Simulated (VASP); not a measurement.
# Cd3HgGe2 (P-3m1) in VASP: single point with PBE

Aim: the single point of Cd3HgGe2 with PBE.

Everything below comes from runs of VASP 6.6.1. Logs are shortened: lines on timing, memory, paths and dates and some standing lists are left out, and cuts for length are marked.

## Step 1: The cell of the first run

It takes space group P-3m1 (No. 164, trigonal). Conventional cell: a = 5.122 Å, b = 5.122 Å, c = 6.107 Å, α = 90.00°, β = 90.00°, γ = 120.00°. Cd (site symmetry 3m) has 5 Ge at 2.95 to 3.52 Å and 6 Cd at 3.02 to 3.21 Å and 3 Hg at 3.83 Å within 3.9 Å. Cd (site symmetry -3m) has 6 Cd at 3.02 Å and 2 Hg at 3.05 Å and 6 Ge at 3.89 Å within 4.0 Å. Within 3.9 Å of Ge (site symmetry 3m) lie 8 Cd at 2.95 to 3.89 Å and 3 Hg at 3.00 Å and 3 Ge at 3.14 Å. Within 4.0 Å of Hg (site symmetry -3m) lie 6 Ge at 3.00 Å and 8 Cd at 3.05 to 3.83 Å.

The cell was generated, and may not be a known phase.

## Step 2: Single point, PBE

The input, INCAR:

```
SYSTEM = Cd3HgGe2
PREC = Accurate
ENCUT = 520
EDIFF = 1E-7
ISMEAR = 0
SIGMA = 0.1
LREAL = .FALSE.
LASPH = .TRUE.
NELM = 60
ALGO = Fast
ISIF = 2
LWAVE = .FALSE.
LCHARG = .FALSE.
GGA = PE
NBANDS = 47
```

The input, KPOINTS:

```
Automatic mesh
0
G
  12 12 6
  0 0 0
```

The input, POSCAR:

```
Cd3HgGe2
1.0
    5.1216306510      0.0000000000      0.0000000000
   -2.5608153255      4.4354622526      0.0000000000
    0.0000000000      0.0000000000      6.1074161365
Cd Ge Hg
3 2 1
Direct
    0.3333333333      0.6666666667      0.3976564433
    0.6666666667      0.3333333333      0.6023435567
    0.0000000000      0.0000000000      0.5000000000
    0.3333333333      0.6666666667      0.9144297557
    0.6666666667      0.3333333333      0.0855702443
    0.0000000000      0.0000000000      0.0000000000
```

Potentials or basis: VASP PAW PBE potentials, release 64 (Cd, Ge_d, Hg).

The run is started by

```sh
> cat potpaw_PBE.64/Cd/POTCAR potpaw_PBE.64/Ge_d/POTCAR potpaw_PBE.64/Hg/POTCAR > POTCAR
> mpirun -np 1 vasp_std > vasp.out
```

OUTCAR:

```text
SYSTEM = Cd3HgGe2
   PREC = Accurate
   ENCUT = 520
   EDIFF = 1E-7
   ISMEAR = 0
   LREAL = .FALSE.
   LASPH = .TRUE.
   NELM = 60
   ISIF = 2
   GGA = PE

 ion  position               nearest neighbor table
   1  0.333  0.667  0.398-   4 2.95   3 3.02   3 3.02   3 3.02   4 3.16   2 3.21   2 3.21   2 3.21
                             6 3.83   6 3.83   6 3.83
   2  0.667  0.333  0.602-   5 2.95   3 3.02   3 3.02   3 3.02   5 3.16   1 3.21   1 3.21   1 3.21
                             6 3.83   6 3.83   6 3.83
   3  0.000  0.000  0.500-   1 3.02   2 3.02   2 3.02   1 3.02   2 3.02   1 3.02   6 3.05   6 3.05

   4  0.333  0.667  0.914-   1 2.95   6 3.00   6 3.00   6 3.00   1 3.16
   5  0.667  0.333  0.086-   2 2.95   6 3.00   6 3.00   6 3.00   2 3.16
   6  0.000  0.000  0.000-   4 3.00   5 3.00   5 3.00   4 3.00   5 3.00   4 3.00   3 3.05   3 3.05
                             1 3.83   2 3.83   1 3.83   2 3.83   2 3.83   1 3.83

  LATTYP: Found a hexagonal cell.
 ALAT       =     5.1216306510
 C/A-ratio  =     1.1924749270

  Lattice vectors:

 A1 = (   5.1216306510,   0.0000000000,   0.0000000000)
 A2 = (  -2.5608153255,   4.4354622526,   0.0000000000)
 A3 = (   0.0000000000,   0.0000000000,   6.1074161365)

Analysis of symmetry for initial positions (statically):
=====================================================================
 Subroutine PRICEL returns:
 Original cell was already a primitive cell.

 Routine SETGRP: Setting up the symmetry group for a
 hexagonal supercell.

 Subroutine GETGRP returns: Found 12 space group operations
 (whereof 12 operations were pure point group operations)
 out of a pool of 24 trial point group operations.

The static configuration has the point symmetry D_3d.

Analysis of symmetry for dynamics (positions and initial velocities):
=====================================================================
 Subroutine PRICEL returns:
 Original cell was already a primitive cell.

 Routine SETGRP: Setting up the symmetry group for a
 hexagonal supercell.

 Subroutine GETGRP returns: Found 12 space group operations
 (whereof 12 operations were pure point group operations)
 out of a pool of 24 trial point group operations.

The dynamic configuration has the point symmetry D_3d.

 Subroutine INISYM returns: Found 12 space group operations
 (whereof 12 operations are pure point group operations),
 and found     1 'primitive' translations

----------------------------------------------------------------------------------------

                                     Primitive cell

  volume of cell :     138.7409

  direct lattice vectors                    reciprocal lattice vectors
     5.121630651  0.000000000  0.000000000     0.195250315  0.112727822  0.000000000
    -2.560815326  4.435462253  0.000000000     0.000000000  0.225455644  0.000000000
     0.000000000  0.000000000  6.107416137     0.000000000  0.000000000  0.163735363

  length of vectors
     5.121630651  5.121630651  6.107416137     0.225455644  0.225455644  0.163735363

  position of ions in fractional coordinates (direct lattice)
     0.333333333  0.666666667  0.397656443
     0.666666667  0.333333333  0.602343557
     0.000000000  0.000000000  0.500000000
     0.333333333  0.666666667  0.914429756
     0.666666667  0.333333333  0.085570244
     0.000000000  0.000000000  0.000000000

  ion indices of the primitive-cell ions
   primitive index   ion index
                 1           1
                 2           2
                 3           3
                 4           4
                 5           5
                 6           6

----------------------------------------------------------------------------------------

 KPOINTS: Automatic mesh

Automatic generation of k-mesh.
 Grid dimensions read from file:
 generate k-points for:   12   12    6

 Generating k-lattice:

  Cartesian coordinates                     Fractional coordinates (reciprocal lattice)
     0.016270860  0.009393985  0.000000000     0.083333333  0.000000000  0.000000000
     0.000000000  0.018787970  0.000000000     0.000000000  0.083333333  0.000000000
     0.000000000  0.000000000  0.027289227     0.000000000  0.000000000  0.166666667

  Length of vectors
     0.018787970  0.018787970  0.027289227

  Shift w.r.t. Gamma in fractional coordinates (k-lattice)
     0.000000000  0.000000000  0.000000000

 Subroutine IBZKPT returns following result:
 ===========================================

 Found    100 irreducible k-points:

 Following reciprocal coordinates:
            Coordinates               Weight
  0.000000  0.000000  0.000000      1.000000
  0.083333 -0.000000  0.000000      6.000000
  0.166667 -0.000000  0.000000      6.000000
  0.250000 -0.000000  0.000000      6.000000
  0.333333  0.000000  0.000000      6.000000
  0.416667 -0.000000  0.000000      6.000000
[... 16 lines left out ...]
  0.166667 -0.000000  0.166667      6.000000
  0.000000  0.166667  0.166667      6.000000
 [... further k-points ...]
   k-points           NKPTS =    100   k-points in BZ     NKDIM =    100   number of bands    NBANDS=     47
   number of dos      NEDOS =    301   number of ions     NIONS =      6
   total plane-waves  NPLWV =  76800
   dimension x,y,z NGX =    40 NGY =   40 NGZ =   48
   dimension x,y,z NGXF=    80 NGYF=   80 NGZF=   96
   ions per type =               3   2   1
   NGX,Y,Z   is equivalent  to a cutoff of  12.98, 12.98, 13.07 a.u.
   NGXF,Y,Z  is equivalent  to a cutoff of  25.97, 25.97, 26.13 a.u.
 SYSTEM =  Cd3HgGe2
   PREC   = accura    normal or accurate (medium, high low for compatibility)
   ISTART =      0    job   : 0-new  1-cont  2-samecut
   ICHARG =      2    charge: 1-file 2-atom 10-const
   ISPIN  =      1    spin polarized calculation?
   LNONCOLLINEAR =      F non collinear calculations
   LSORBIT =      F    spin-orbit coupling
   LASPH  =      T    aspherical Exc in radial PAW
   ENCUT  =  520.0 eV  38.22 Ry    6.18 a.u.   9.52  9.52 11.36*2*pi/ulx,y,z
   NELM   =     60;   NELMIN=  2; NELMDL= -5     # of ELM steps
   EDIFF  = 0.1E-06   stopping-criterion for ELM
   LREAL  =      F    real-space projection
   EDIFFG = 0.1E-05   stopping-criterion for IOM
   NSW    =      0    number of steps for IOM
   IBRION =     -1    ionic relax: 0-MD 1-quasi-New 2-CG
   NFREE  =      0    steps in history (QN), initial steepest desc. (CG)
   ISIF   =      2    stress and relaxation
   ISYM   =      2    0-nonsym 1-usesym 2-fastsym
   POTIM  = 0.5000    time-step for ionic-motion
   TEBEG  =    0.0;   TEEND  =   0.0 temperature during run
   PSTRESS=    0.0 pullay stress
   NELECT =      76.0000    total number of electrons
   NUPDOWN=      -1.0000    fix difference up-down
   EMIN   =  10.00;   EMAX   =-10.00  energy-range for DOS
   EFERMI =   0.00;   METHOD = LEGACY
   ISMEAR =     0;   SIGMA  =   0.10  broadening in eV -4-tet -1-fermi 0-gaus
   EFERMI_NEDOS =   21; number of points for ismear=-14 and -15
   IALGO  =     68    algorithm
   IMIX   =      4    mixing-type and parameters
     AMIX     =   0.40;   BMIX     =  1.00
     AMIX_MAG =   1.60;   BMIX_MAG =  1.00
  volume/ion in A,a.u.               =      23.12       156.05
  Fermi-wavevector in a.u.,A,eV,Ry     =   1.339505  2.531298 24.412590  1.794275
  Thomas-Fermi vector in A             =   2.467892
   LORBIT       =      0    0 simple, 1 ext, 2 COOP (PROOUT), +10 PAW based schemes
   GGA     = PE    functional components
   LHFCALC =     F    Hartree Fock is set to
   AEXX    =    0.0000 exact exchange contribution
   IVDW    =     0    specifies the selected vdW correction
   LEPSILON=     F    determine dielectric tensor
   LRPA    =     F    only Hartree local field effects (RPA)
 non-spin polarized calculation
 RMM-DIIS sequential band-by-band and
 Gauss-broadening in eV      SIGMA  =   0.10
  energy-cutoff  :      520.00
  volume of cell :      138.74
 maximum number of plane-waves:      3779
 NGX is ok and might be reduce to    40

 number of electron      76.0000003 magnetization

 Free energy of the ion-electron system (eV)
  ---------------------------------------------------
  ext. energy  EPLUGINS =         0.00000000
  ---------------------------------------------------
  free energy    TOTEN  =       -10.19601248 eV

  energy without entropy =      -10.18227902  energy(sigma->0) =      -10.18914575

 E-fermi :   3.3415     XC(G=0): -10.5822

 val. band max:        3.3276544409   @ k =   0.0000   0.2500   0.1667
 cond. band min:       3.3483018908   @ k =   0.1667   0.1667   0.0000
 fundamental gap:      0.0206474499
 Fermi energy:         3.3415477596

 k-point     1 :       0.0000    0.0000    0.0000
  band No.  band energies     occupation
      1     -21.4674      2.00000
      2     -21.4674      2.00000
      3     -21.4575      2.00000
      4     -21.4575      2.00000
      5     -21.4362      2.00000
      6     -21.4329      2.00000
[... 39 lines left out ...]
     46       6.7885      0.00000
     47       6.8153      0.00000

 k-point     2 :       0.0833   -0.0000    0.0000
  band No.  band energies     occupation
      1     -21.4680      2.00000
      2     -21.4675      2.00000
      3     -21.4570      2.00000
      4     -21.4567      2.00000
      5     -21.4369      2.00000
      6     -21.4341      2.00000
[... 39 lines left out ...]
     46       7.2589      0.00000
     47       7.6474      0.00000

 k-point     3 :       0.1667   -0.0000    0.0000
  band No.  band energies     occupation
      1     -21.4693      2.00000
      2     -21.4678      2.00000
      3     -21.4554      2.00000
      4     -21.4547      2.00000
      5     -21.4386      2.00000
      6     -21.4358      2.00000
[... 39 lines left out ...]
     46       7.9746      0.00000
     47       8.5155      0.00000

 k-point     4 :       0.2500   -0.0000    0.0000
  band No.  band energies     occupation
      1     -21.4707      2.00000
      2     -21.4681      2.00000
      3     -21.4532      2.00000
      4     -21.4524      2.00000
      5     -21.4408      2.00000
      6     -21.4375      2.00000
[... 939 lines left out ...]
     46       7.6916      0.00000
     47       8.0836      0.00000

 k-point    23 :       0.1667   -0.0000    0.1667
  band No.  band energies     occupation
      1     -21.4693      2.00000
      2     -21.4678      2.00000
      3     -21.4554      2.00000
      4     -21.4547      2.00000
      5     -21.4385      2.00000
      6     -21.4357      2.00000
[... 39 lines left out ...]
     46       7.8736      0.00000
     47       8.9704      0.00000

 k-point    24 :       0.0000    0.1667    0.1667
  band No.  band energies     occupation
      1     -21.4693      2.00000
      2     -21.4678      2.00000
      3     -21.4554      2.00000
      4     -21.4547      2.00000
      5     -21.4385      2.00000
      6     -21.4357      2.00000
[... 39 lines left out ...]
     46       7.9824      0.00000
     47       8.9513      0.00000

 [... further k-points ...]

------------------------ aborting loop because EDIFF is reached ----------------------------------------

  FORCE on cell =-STRESS in cart. coord.  units (eV):
  Direction    XX          YY          ZZ          XY          YZ          ZX
  --------------------------------------------------------------------------------------
  -------------------------------------------------------------------------------------
  Total        0.1781997      0.1781997      0.1540235      0.0000000      0.0000000      0.0000000
  in kB        2.0578463      2.0578463      1.7786605      0.0000000      0.0000000      0.0000000
  external PRESSURE =       1.9647844 kB  Pullay stress =       0.0000000 kB

 VOLUME and BASIS-vectors are now :
 -----------------------------------------------------------------------------
  energy-cutoff  :      520.00
  volume of cell :      138.74
      direct lattice vectors                 reciprocal lattice vectors
     5.121630651  0.000000000  0.000000000     0.195250315  0.112727822  0.000000000
    -2.560815326  4.435462253  0.000000000     0.000000000  0.225455644  0.000000000
     0.000000000  0.000000000  6.107416137     0.000000000  0.000000000  0.163735363

 POSITION                                       TOTAL-FORCE (eV/Angst)
 -----------------------------------------------------------------------------------
     -0.00000      2.95697      2.42865         0.000000      0.000000     -0.002649
      2.56082      1.47849      3.67876        -0.000000     -0.000000      0.002649
      0.00000      0.00000      3.05371        -0.000000      0.000000     -0.000000
     -0.00000      2.95697      5.58480        -0.000000      0.000000     -0.007062
      2.56082      1.47849      0.52261         0.000000     -0.000000      0.007062
      0.00000      0.00000      0.00000        -0.000000      0.000000     -0.000000
 -----------------------------------------------------------------------------------
    total drift:                                0.000000     -0.000000      0.000000

  FREE ENERGIE OF THE ION-ELECTRON SYSTEM (eV)
  ---------------------------------------------------
  free  energy   TOTEN  =       -10.1960124775 eV

  energy  without entropy=      -10.1822790210  energy(sigma->0) =      -10.18914575
```

It took 5.3 min on 1 thread of Intel Xeon 6975P-C (Granite Rapids), shared host; peak memory 0.67 GiB.

What came out:

| Property | Result |
| --- | --- |
| Free energy | -10.1960 eV |
| Pressure | 0.2 GPa |
| Largest force | 0.007 eV/Å |
| Band gap on the k mesh | zero (bands 38 and 39 overlap by 1.64 eV) |

Forces on the atoms (eV/Å):
```
Cd   0.000  0.000 -0.003
Cd   0.000  0.000  0.003
Cd   0.000  0.000  0.000
Ge   0.000  0.000 -0.007
Ge   0.000  0.000  0.007
Hg   0.000  0.000  0.000
```

Caveat: spin-orbit coupling is left out, which moves the levels of the heavy elements.

The gap in the log of VASP goes by the Fermi energy; the results here count the filled bands.